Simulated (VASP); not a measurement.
# B3As4 (P3m1) in VASP: single point with PBE

Aim: the single point of B3As4 with PBE.

Program: VASP 6.6.1. These are calculated values, not measurements. Logs are shortened: lines on timing, memory, paths and dates and some standing lists are left out, and cuts for length are marked.

**1. The cell of the first run**

The structure is trigonal, space group P3m1 (No. 156). The conventional cell has a = 5.153 Å, b = 5.153 Å, c = 5.427 Å, α = 90.00°, β = 90.00°, γ = 120.00°. Within 2.4 Å of B (site symmetry m) lie 2 B at 1.77 Å and 3 As at 2.14 to 2.27 Å. As (site symmetry m) has 3 B at 2.27 to 3.11 Å and 4 As at 2.57 to 2.58 Å within 3.2 Å. Within 2.8 Å of As (site symmetry 3m) lie 3 B at 2.14 Å.

The cell was generated, and may not be a known phase.

**2. Single point, PBE**

Input file INCAR:

```
SYSTEM = B3As4
  PREC = Accurate
  ENCUT = 500
  EDIFF = 1E-6
  ISMEAR = 0
  SIGMA = 0.1
  LREAL = .FALSE.
  LASPH = .TRUE.
  NELM = 120
  ALGO = Normal
  ISIF = 2
  LWAVE = .FALSE.
  LCHARG = .FALSE.
  GGA = PE
  NBANDS = 24
  GGA_COMPAT = .FALSE.
```

Input file KPOINTS:

```
Automatic mesh
0
G
  6 6 4
  0 0 0
```

Input file POSCAR:

```
B3As4
1.0
    5.1529006496      0.0000000000      0.0000000000
   -2.5764503248      4.4625428657      0.0000000000
    0.0000000000      0.0000000000      5.4269079687
B As
3 4
Direct
    0.2186985759      0.7813014241      0.7597325499
    0.2186985759      0.4373971518      0.7597325499
    0.5626028482      0.7813014241      0.7597325499
    0.4998415340      0.5001584660      0.4197051776
    0.4998415340      0.9996830680      0.4197051776
    0.0003169320      0.5001584660      0.4197051776
    0.0000000000      0.0000000000      0.9232308477
```

Potentials or basis: VASP PAW PBE potentials, release 64 (B, As).

Started as:

```console
cat potpaw_PBE.64/B/POTCAR potpaw_PBE.64/As/POTCAR > POTCAR
mpirun -np 1 vasp_std > vasp.out
```

OUTCAR:

```text
SYSTEM = B3As4
   PREC = Accurate
   ENCUT = 500
   EDIFF = 1E-6
   ISMEAR = 0
   LREAL = .FALSE.
   LASPH = .TRUE.
   NELM = 120
   ISIF = 2
   GGA = PE

 ion  position               nearest neighbor table
   1  0.219  0.781  0.760-   2 1.77   3 1.77   7 2.14   6 2.27   5 2.27
   2  0.219  0.437  0.760-   1 1.77   3 1.77   7 2.14   4 2.27   6 2.27
   3  0.563  0.781  0.760-   2 1.77   1 1.77   7 2.14   4 2.27   5 2.27
   4  0.500  0.500  0.420-   3 2.27   2 2.27   5 2.57   6 2.57   5 2.58   6 2.58
   5  0.500  1.000  0.420-   1 2.27   3 2.27   4 2.57   6 2.57   6 2.58   4 2.58
   6  0.000  0.500  0.420-   1 2.27   2 2.27   5 2.57   4 2.57   5 2.58   4 2.58
   7  0.000  0.000  0.923-   2 2.14   1 2.14   3 2.14

  LATTYP: Found a hexagonal cell.
 ALAT       =     5.1529006496
 C/A-ratio  =     1.0531753546

  Lattice vectors:

 A1 = (   5.1529006496,   0.0000000000,   0.0000000000)
 A2 = (  -2.5764503248,   4.4625428657,   0.0000000000)
 A3 = (   0.0000000000,   0.0000000000,   5.4269079687)

Analysis of symmetry for initial positions (statically):
=====================================================================
 Subroutine PRICEL returns:
 Original cell was already a primitive cell.

 Routine SETGRP: Setting up the symmetry group for a
 hexagonal supercell.

 Subroutine GETGRP returns: Found  6 space group operations
 (whereof  6 operations were pure point group operations)
 out of a pool of 24 trial point group operations.

The static configuration has the point symmetry C_3v.

Analysis of symmetry for dynamics (positions and initial velocities):
=====================================================================
 Subroutine PRICEL returns:
 Original cell was already a primitive cell.

 Routine SETGRP: Setting up the symmetry group for a
 hexagonal supercell.

 Subroutine GETGRP returns: Found  6 space group operations
 (whereof  6 operations were pure point group operations)
 out of a pool of 24 trial point group operations.

The dynamic configuration has the point symmetry C_3v.

 Subroutine INISYM returns: Found  6 space group operations
 (whereof  6 operations are pure point group operations),
 and found     1 'primitive' translations

----------------------------------------------------------------------------------------

                                     Primitive cell

  volume of cell :     124.7920

  direct lattice vectors                    reciprocal lattice vectors
     5.152900650  0.000000000  0.000000000     0.194065453  0.112043742  0.000000000
    -2.576450325  4.462542866  0.000000000     0.000000000  0.224087483  0.000000000
     0.000000000  0.000000000  5.426907969     0.000000000  0.000000000  0.184266991

  length of vectors
     5.152900650  5.152900650  5.426907969     0.224087483  0.224087483  0.184266991

  position of ions in fractional coordinates (direct lattice)
     0.218698576  0.781301424  0.759732550
     0.218698576  0.437397152  0.759732550
     0.562602848  0.781301424  0.759732550
     0.499841534  0.500158466  0.419705178
     0.499841534  0.999683068  0.419705178
     0.000316932  0.500158466  0.419705178
     0.000000000  0.000000000  0.923230848

  ion indices of the primitive-cell ions
   primitive index   ion index
                 1           1
                 2           2
                 3           3
                 4           4
                 5           5
                 6           6
                 7           7

----------------------------------------------------------------------------------------

 KPOINTS: Automatic mesh

Automatic generation of k-mesh.
 Grid dimensions read from file:
 generate k-points for:    6    6    4

 Generating k-lattice:

  Cartesian coordinates                     Fractional coordinates (reciprocal lattice)
     0.032344242  0.018673957  0.000000000     0.166666667  0.000000000  0.000000000
     0.000000000  0.037347914  0.000000000     0.000000000  0.166666667  0.000000000
     0.000000000  0.000000000  0.046066748     0.000000000  0.000000000  0.250000000

  Length of vectors
     0.037347914  0.037347914  0.046066748

  Shift w.r.t. Gamma in fractional coordinates (k-lattice)
     0.000000000  0.000000000  0.000000000

 Subroutine IBZKPT returns following result:
 ===========================================

 Found     24 irreducible k-points:

 Following reciprocal coordinates:
            Coordinates               Weight
  0.000000  0.000000  0.000000      1.000000
  0.166667  0.000000  0.000000      6.000000
  0.333333  0.000000  0.000000      6.000000
  0.500000  0.000000  0.000000      3.000000
  0.166667  0.166667  0.000000      6.000000
  0.333333  0.166667  0.000000     12.000000
[... 16 lines left out ...]
  0.333333  0.166667  0.500000     12.000000
  0.333333  0.333333  0.500000      2.000000
   k-points           NKPTS =     24   k-points in BZ     NKDIM =     24   number of bands    NBANDS=     24
   number of dos      NEDOS =    301   number of ions     NIONS =      7
   total plane-waves  NPLWV =  64000
   dimension x,y,z NGX =    40 NGY =   40 NGZ =   40
   dimension x,y,z NGXF=    80 NGYF=   80 NGZF=   80
   ions per type =               3   4
   NGX,Y,Z   is equivalent  to a cutoff of  12.91, 12.91, 12.25 a.u.
   NGXF,Y,Z  is equivalent  to a cutoff of  25.81, 25.81, 24.51 a.u.
 SYSTEM =  B3As4
   PREC   = accura    normal or accurate (medium, high low for compatibility)
   ISTART =      0    job   : 0-new  1-cont  2-samecut
   ICHARG =      2    charge: 1-file 2-atom 10-const
   ISPIN  =      1    spin polarized calculation?
   LNONCOLLINEAR =      F non collinear calculations
   LSORBIT =      F    spin-orbit coupling
   LASPH  =      T    aspherical Exc in radial PAW
   ENCUT  =  500.0 eV  36.75 Ry    6.06 a.u.   9.39  9.39  9.89*2*pi/ulx,y,z
   NELM   =    120;   NELMIN=  2; NELMDL= -5     # of ELM steps
   EDIFF  = 0.1E-05   stopping-criterion for ELM
   LREAL  =      F    real-space projection
   EDIFFG = 0.1E-04   stopping-criterion for IOM
   NSW    =      0    number of steps for IOM
   IBRION =     -1    ionic relax: 0-MD 1-quasi-New 2-CG
   NFREE  =      0    steps in history (QN), initial steepest desc. (CG)
   ISIF   =      2    stress and relaxation
   ISYM   =      2    0-nonsym 1-usesym 2-fastsym
   POTIM  = 0.5000    time-step for ionic-motion
   TEBEG  =    0.0;   TEEND  =   0.0 temperature during run
   PSTRESS=    0.0 pullay stress
   NELECT =      29.0000    total number of electrons
   NUPDOWN=      -1.0000    fix difference up-down
   EMIN   =  10.00;   EMAX   =-10.00  energy-range for DOS
   EFERMI =   0.00;   METHOD = LEGACY
   ISMEAR =     0;   SIGMA  =   0.10  broadening in eV -4-tet -1-fermi 0-gaus
   EFERMI_NEDOS =   21; number of points for ismear=-14 and -15
   IALGO  =     38    algorithm
   IMIX   =      4    mixing-type and parameters
     AMIX     =   0.40;   BMIX     =  1.00
     AMIX_MAG =   1.60;   BMIX_MAG =  1.00
  volume/ion in A,a.u.               =      17.83       120.31
  Fermi-wavevector in a.u.,A,eV,Ry     =   1.006496  1.902001 13.783161  1.013034
  Thomas-Fermi vector in A             =   2.139242
   LORBIT       =      0    0 simple, 1 ext, 2 COOP (PROOUT), +10 PAW based schemes
   GGA     = PE    functional components
   LHFCALC =     F    Hartree Fock is set to
   AEXX    =    0.0000 exact exchange contribution
   IVDW    =     0    specifies the selected vdW correction
   LEPSILON=     F    determine dielectric tensor
   LRPA    =     F    only Hartree local field effects (RPA)
 non-spin polarized calculation
 Gauss-broadening in eV      SIGMA  =   0.10
  energy-cutoff  :      500.00
  volume of cell :      124.79
 maximum number of plane-waves:      3212
 NGX is ok and might be reduce to    40

 number of electron      28.9999997 magnetization

 Free energy of the ion-electron system (eV)
  ---------------------------------------------------
  ext. energy  EPLUGINS =         0.00000000
  ---------------------------------------------------
  free energy    TOTEN  =       -35.20580995 eV

  energy without entropy =      -35.19516640  energy(sigma->0) =      -35.20048817

 E-fermi :   4.2501     XC(G=0):  -9.4681

 val. band max:        4.2320219144   @ k =   0.3333   0.1667   0.5000
 cond. band min:       4.2533620917   @ k =   0.3333   0.0000   0.0000
 fundamental gap:      0.0213401772
 Fermi energy:         4.2500722363

 k-point     1 :       0.0000    0.0000    0.0000
  band No.  band energies     occupation
      1     -11.3615      2.00000
      2      -7.2404      2.00000
      3      -6.0182      2.00000
      4      -5.4049      2.00000
      5      -5.4049      2.00000
      6      -2.6242      2.00000
[... 16 lines left out ...]
     23      11.0224      0.00000
     24      11.0224      0.00000

 k-point     2 :       0.1667    0.0000    0.0000
  band No.  band energies     occupation
      1     -11.2168      2.00000
      2      -7.2320      2.00000
      3      -6.8681      2.00000
      4      -5.5567      2.00000
      5      -5.1361      2.00000
      6      -2.5659      2.00000
[... 16 lines left out ...]
     23       9.5486      0.00000
     24      10.5920      0.00000

 k-point     3 :       0.3333    0.0000    0.0000
  band No.  band energies     occupation
      1     -10.8349      2.00000
      2      -8.1062      2.00000
      3      -7.0253      2.00000
      4      -5.8087      2.00000
      5      -5.2072      2.00000
      6      -2.2088      2.00000
[... 16 lines left out ...]
     23       9.5156      0.00000
     24       9.7855      0.00000
[... 514 lines left out ...]
 k-point    23 :       0.3333    0.1667    0.5000
  band No.  band energies     occupation
      1     -10.4742      2.00000
      2      -8.4212      2.00000
      3      -7.3282      2.00000
      4      -5.9775      2.00000
      5      -5.5635      2.00000
      6      -2.5275      2.00000
[... 16 lines left out ...]
     23       9.2193      0.00000
     24       9.8356      0.00000

 k-point    24 :       0.3333    0.3333    0.5000
  band No.  band energies     occupation
      1     -10.3021      2.00000
      2      -8.6281      2.00000
      3      -7.4116      2.00000
      4      -5.9616      2.00000
      5      -5.7042      2.00000
      6      -2.7933      2.00000
[... 16 lines left out ...]
     23       8.5109      0.00000
     24       9.8951      0.00000

------------------------ aborting loop because EDIFF is reached ----------------------------------------

  FORCE on cell =-STRESS in cart. coord.  units (eV):
  Direction    XX          YY          ZZ          XY          YZ          ZX
  --------------------------------------------------------------------------------------
  -------------------------------------------------------------------------------------
  Total        2.5406566      2.5406566     -3.0411046      0.0000000      0.0000000     -0.0000000
  in kB       32.6189467     32.6189467    -39.0440902      0.0000000      0.0000000     -0.0000000
  external PRESSURE =       8.7312677 kB  Pullay stress =       0.0000000 kB

 VOLUME and BASIS-vectors are now :
 -----------------------------------------------------------------------------
  energy-cutoff  :      500.00
  volume of cell :      124.79
      direct lattice vectors                 reciprocal lattice vectors
     5.152900650  0.000000000  0.000000000     0.194065453  0.112043742  0.000000000
    -2.576450325  4.462542866  0.000000000     0.000000000  0.224087483  0.000000000
     0.000000000  0.000000000  5.426907969     0.000000000  0.000000000  0.184266991

 POSITION                                       TOTAL-FORCE (eV/Angst)
 -----------------------------------------------------------------------------------
     -0.88605      3.48659      4.12300        -0.282182      0.162918     -0.627738
      0.00000      1.95190      4.12300        -0.000000     -0.325835     -0.627738
      0.88605      3.48659      4.12300         0.282182      0.162918     -0.627738
      1.28700      2.23198      2.27770        -0.122833      0.070918      0.596701
     -0.00000      4.46113      2.27770        -0.000000     -0.141835      0.596701
     -1.28700      2.23198      2.27770         0.122833      0.070918      0.596701
      0.00000      0.00000      5.01029        -0.000000     -0.000000      0.093109
 -----------------------------------------------------------------------------------
    total drift:                                0.000000      0.000000      0.000128

  FREE ENERGIE OF THE ION-ELECTRON SYSTEM (eV)
  ---------------------------------------------------
  free  energy   TOTEN  =       -35.2058099457 eV

  energy  without entropy=      -35.1951663987  energy(sigma->0) =      -35.20048817
```

Run time: 88 s. Hardware: 1 thread of Intel Xeon 8481C, shared host; peak memory 0.26 GiB.

What came out:

```yaml
Free_energy: -35.2058 eV
Pressure: 0.9 GPa
Largest_force: 0.707 eV/Å
Band_gap_on_the_k_mesh: zero (an odd number of electrons rules out a gap without spin polarisation)
```

Forces in eV/Å, atoms in the order of the input:
```
B   -0.282  0.163 -0.628
B    0.000 -0.326 -0.628
B    0.282  0.163 -0.628
As  -0.123  0.071  0.597
As   0.000 -0.142  0.597
As   0.123  0.071  0.597
As   0.000  0.000  0.093
```

Caveat: the stress differs along the axes, from -4 to 3 GPa; an odd number of electrons without spin polarisation forces a metal; a magnetic or distorted state may lie lower.

The gap in the log of VASP goes by the Fermi energy; the results here count the filled bands.